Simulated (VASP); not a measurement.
# HgTe (F-43m) in VASP: vibrations by perturbation theory with PBEsol

Aim: the vibrations by perturbation theory of HgTe with PBEsol.

Program: VASP 6.6.1. These are calculated values, not measurements. Logs are shortened: lines on timing, memory, paths and dates and some standing lists are left out, and cuts for length are marked.

## (1) The cell of the first run

Symmetry: F-43m, No. 216, cubic system. The conventional cell has a = 6.429 Å, b = 6.429 Å, c = 6.429 Å, α = 90.00°, β = 90.00°, γ = 90.00°. Within 3.7 Å of Hg (site symmetry -43m) lie 4 Te at 2.78 Å. Te (site symmetry -43m) has 4 Hg at 2.78 Å within 3.7 Å.

## (2) Vibrations by perturbation theory, PBEsol

The input, INCAR:

```
SYSTEM = HgTe
  PREC = Accurate
  ENCUT = 500
  EDIFF = 1E-8
  ISMEAR = 0
  SIGMA = 0.01
  LREAL = .False.
  LASPH = .True.
  NELM = 120
  ALGO = Normal
  ISIF = 2
  LWAVE = .False.
  LCHARG = .False.
  GGA = PS
  IBRION = 8
  NSW = 1
  LEPSILON = .True.
  GGA_COMPAT = .False.
```

The input, KPOINTS:

```
regular mesh
0
Gamma
  6 6 6
  0 0 0
```

The input, POSCAR:

```
HgTe
1.0
    0.0000000000      3.2145000000      3.2145000000
    3.2145000000      0.0000000000      3.2145000000
    3.2145000000      3.2145000000      0.0000000000
Hg Te
1 1
Direct
    0.0000000000      0.0000000000      0.0000000000
    0.2500000000      0.2500000000      0.2500000000
```

Potentials or basis: VASP PAW PBE potentials, release 64 (Hg, Te).

On the command line:

```bash
$ cat potpaw_PBE.64/Hg/POTCAR potpaw_PBE.64/Te/POTCAR > POTCAR
$ mpirun -np 1 vasp_std > vasp.out
```

OUTCAR:

```text
SYSTEM = HgTe
   PREC = Accurate
   ENCUT = 500
   EDIFF = 1E-8
   ISMEAR = 0
   LREAL = .False.
   LASPH = .True.
   NELM = 120
   ISIF = 2
   GGA = PS
   IBRION = 8
   NSW = 1
   LEPSILON = .True.

 ion  position               nearest neighbor table
   1  0.000  0.000  0.000-   2 2.78   2 2.78   2 2.78   2 2.78
   2  0.250  0.250  0.250-   1 2.78   1 2.78   1 2.78   1 2.78

  LATTYP: Found a face centered cubic cell.
 ALAT       =     6.4290000000

  Lattice vectors:

 A1 = (   0.0000000000,   3.2145000000,   3.2145000000)
 A2 = (   3.2145000000,   0.0000000000,   3.2145000000)
 A3 = (   3.2145000000,   3.2145000000,   0.0000000000)

Analysis of symmetry for initial positions (statically):
=====================================================================
 Subroutine PRICEL returns:
 Original cell was already a primitive cell.

 Routine SETGRP: Setting up the symmetry group for a
 face centered cubic supercell.

 Subroutine GETGRP returns: Found 24 space group operations
 (whereof 24 operations were pure point group operations)
 out of a pool of 48 trial point group operations.

The static configuration has the point symmetry T_d .

Analysis of symmetry for dynamics (positions and initial velocities):
=====================================================================
 Subroutine PRICEL returns:
 Original cell was already a primitive cell.

 Routine SETGRP: Setting up the symmetry group for a
 face centered cubic supercell.

 Subroutine GETGRP returns: Found 24 space group operations
 (whereof 24 operations were pure point group operations)
 out of a pool of 48 trial point group operations.

The dynamic configuration has the point symmetry T_d .

 Subroutine INISYM returns: Found 24 space group operations
 (whereof 24 operations are pure point group operations),
 and found     1 'primitive' translations

----------------------------------------------------------------------------------------

                                     Primitive cell

  volume of cell :      66.4309

  direct lattice vectors                    reciprocal lattice vectors
     0.000000000  3.214500000  3.214500000    -0.155545186  0.155545186  0.155545186
     3.214500000  0.000000000  3.214500000     0.155545186 -0.155545186  0.155545186
     3.214500000  3.214500000  0.000000000     0.155545186  0.155545186 -0.155545186

  length of vectors
     4.545989496  4.545989496  4.545989496     0.269412165  0.269412165  0.269412165

  position of ions in fractional coordinates (direct lattice)
     0.000000000  0.000000000  0.000000000
     0.250000000  0.250000000  0.250000000

  ion indices of the primitive-cell ions
   primitive index   ion index
                 1           1
                 2           2

----------------------------------------------------------------------------------------

 KPOINTS: regular mesh

Automatic generation of k-mesh.
 Grid dimensions read from file:
 generate k-points for:    6    6    6

 Generating k-lattice:

  Cartesian coordinates                     Fractional coordinates (reciprocal lattice)
[... 395 lines left out ...]
  ---------------------------------------------------
  ---------------------------------------------------
  free energy    TOTEN  =        -4.04443022 eV

  energy without entropy =       -4.04443022

------------------------ aborting loop because EDIFF is reached ----------------------------------------

--------------------------------------- Ionic step        2  -------------------------------------------

------------------------ aborting loop because EDIFF is reached ----------------------------------------

--------------------------------------- Ionic step        3  -------------------------------------------

------------------------ aborting loop because EDIFF is reached ----------------------------------------

 PIEZOELECTRIC TENSOR FIELD DIRECTION 3  (e Angst)
 -----------------------------------------------------------------------------
     0.00039 -3.85804  0.00000           (  0.00001  0.11387  0.00000)
    -3.85804  0.00039  0.00000           (  0.11387  0.00001  0.00000)
     0.00000  0.00000 -0.00242           (  0.00000  0.00000 -0.00001)

 PIEZOELECTRIC TENSOR FIELD DIRECTION 3  (C/m^2)
 -----------------------------------------------------------------------------
     0.00009 -0.93048  0.00000
    -0.93048  0.00009  0.00000
     0.00000  0.00000 -0.00058

--------------------------------------- Ionic step        4  -------------------------------------------

------------------------ aborting loop because EDIFF is reached ----------------------------------------

[... ionic steps 5 to 6 ...]

--------------------------------------- Ionic step        7  -------------------------------------------

 Free energy of the ion-electron system (eV)
  ---------------------------------------------------
  ---------------------------------------------------
  free energy    TOTEN  =        -0.04780205 eV

  energy without entropy =       -0.04780205

------------------------ aborting loop because EDIFF is reached ----------------------------------------

 INTERNAL STRAIN TENSOR  FOR ION    2  DIRECTION 1   (eV/Angst):
 -----------------------------------------------------------------------------
     0.03144  0.00000  0.00000
     0.00000 -0.00764 -6.61744
     0.00000 -6.61744 -0.00764

 MACROSCOPIC STATIC DIELECTRIC TENSOR (including local field effects in DFT)
 ------------------------------------------------------
          22.041340     0.000000    -0.000000
          -0.000000    22.041340    -0.000000
          -0.000000     0.000000    22.041340
 ------------------------------------------------------

 PIEZOELECTRIC TENSOR (including local field effects)  for field in x, y, z        (e  Angst)
          XX          YY          ZZ          XY          YZ          ZX
  --------------------------------------------------------------------------------
  x    -0.00000     0.00000     0.00000     0.00000    -3.90686     0.00000
  y     0.00000     0.00000     0.00000     0.00000     0.00000    -3.90686
  z     0.00000     0.00000     0.00000    -3.90686     0.00000     0.00000

 PIEZOELECTRIC TENSOR (including local field effects)  for field in x, y, z        (C/m^2)
          XX          YY          ZZ          XY          YZ          ZX
  --------------------------------------------------------------------------------
  x    -0.00000     0.00000     0.00000     0.00000    -0.94225     0.00000
  y     0.00000     0.00000     0.00000     0.00000     0.00000    -0.94225
  z     0.00000     0.00000     0.00000    -0.94225     0.00000     0.00000

 BORN EFFECTIVE CHARGES (including local field effects) (in |e|, cummulative output)
 ---------------------------------------------------------------------------------
 ion    1
    1     3.31775    -0.00000     0.00000
    2     0.00000     3.31775    -0.00000
    3    -0.00000    -0.00000     3.31775
 ion    2
    1    -3.31775     0.00000    -0.00000
    2    -0.00000    -3.31775     0.00000
    3     0.00000     0.00000    -3.31775

 INTERNAL STRAIN TENSOR FOR ION    2 for displacements in x,y,z  (eV/Angst):
          X           Y           Z          XY          YZ          ZX
  --------------------------------------------------------------------------------
  x    -0.00000     0.00000     0.00000     0.00000    -6.61744     0.00000
  y     0.00000    -0.00000     0.00000     0.00000     0.00000    -6.61744
  z     0.00000     0.00000    -0.00000    -6.61744     0.00000     0.00000

 SECOND DERIVATIVES (NOT SYMMETRIZED)
 ------------------------------------
               1X          1Y          1Z          2X          2Y          2Z
  1X    -3.986678    0.000000    0.000000    3.986678    0.000000    0.000000
  1Y     0.000000   -3.986678    0.000000    0.000000    3.986678    0.000000
  1Z     0.000000    0.000000   -3.986678    0.000000    0.000000    3.986678
  2X     3.988676    0.000000    0.000000   -3.988676    0.000000    0.000000
  2Y     0.000000    3.988676    0.000000    0.000000   -3.988676    0.000000
  2Z     0.000000    0.000000    3.988676    0.000000    0.000000   -3.988676

 Eigenvectors and eigenvalues of the dynamical matrix
 ----------------------------------------------------

   1 f  =    3.535131 THz    22.211884 2PiTHz  117.919279 cm-1    14.620121 meV
             X         Y         Z           dx          dy          dz
      0.000000  0.000000  0.000000     0.000000    0.623442    0.000000
      1.607250  1.607250  1.607250     0.000000   -0.781869    0.000000
[... 21 lines left out ...]
   6 f/i=    0.000432 THz     0.002713 2PiTHz    0.014402 cm-1     0.001786 meV
             X         Y         Z           dx          dy          dz
      0.000000  0.000000  0.000000     0.000000    0.000000    0.781869
      1.607250  1.607250  1.607250     0.000000    0.000000    0.623442

--------------------------------------------------------------------------------------------------------

 MACROSCOPIC STATIC DIELECTRIC TENSOR IONIC CONTRIBUTION
 ------------------------------------------------------
           7.519028     0.000000     0.000000
           0.000000     7.519028     0.000000
           0.000000     0.000000     7.519028
 ------------------------------------------------------

 ELASTIC MODULI CONTR FROM IONIC RELAXATION (kBar)
 Direction    XX          YY          ZZ          XY          YZ          ZX
 --------------------------------------------------------------------------------
 XX          -0.0000      0.0000      0.0000      0.0000     -0.0000     -0.0000
 YY           0.0000     -0.0000     -0.0000      0.0000      0.0000     -0.0000
 ZZ           0.0000     -0.0000     -0.0000     -0.0000      0.0000     -0.0000
 XY           0.0000      0.0000     -0.0000   -277.6922     -0.0000     -0.0000
 YZ          -0.0000      0.0000      0.0000     -0.0000   -277.6922     -0.0000
 ZX          -0.0000     -0.0000     -0.0000     -0.0000     -0.0000   -277.6922
 --------------------------------------------------------------------------------

 PIEZOELECTRIC TENSOR IONIC CONTR  for field in x, y, z        (C/m^2)
          XX          YY          ZZ          XY          YZ          ZX
  --------------------------------------------------------------------------------
  x     0.00000    -0.00000    -0.00000     0.00000     1.35967     0.00000
  y     0.00000     0.00000     0.00000     0.00000     0.00000     1.35967
  z    -0.00000    -0.00000     0.00000     1.35967     0.00000     0.00000
```

Wall time 7.4 min (1 thread of Intel Xeon 8481C, shared host); peak memory 0.31 GiB.

Results:

```yaml
Electronic_dielectric_tensor_diagonal: 22.04
Born_charges_mean_of_the_diagonal: Hg +3.32; Te -3.32 e
Highest_phonon_frequency_at_Γ_LO-TO_splitting_left_out: 118 cm⁻¹
```

Phonon frequencies in cm⁻¹ (negative: imaginary):
```csv
q point,frequencies
"(0.000, 0.000, 0.000)",0 0 0 118 118 118
```

Electronic dielectric tensor:
```
22.04  0.00  0.00
 0.00 22.04  0.00
 0.00  0.00 22.04
```

Born effective charge tensors (e):
atom 1, Hg
```
3.32 0.00 0.00
0.00 3.32 0.00
0.00 0.00 3.32
```
atom 2, Te
```
-3.32  0.00  0.00
 0.00 -3.32  0.00
 0.00  0.00 -3.32
```

Caveat: the cell stands under pressure or tension, which shifts response properties; spin-orbit coupling is left out, which moves the levels of the heavy elements.
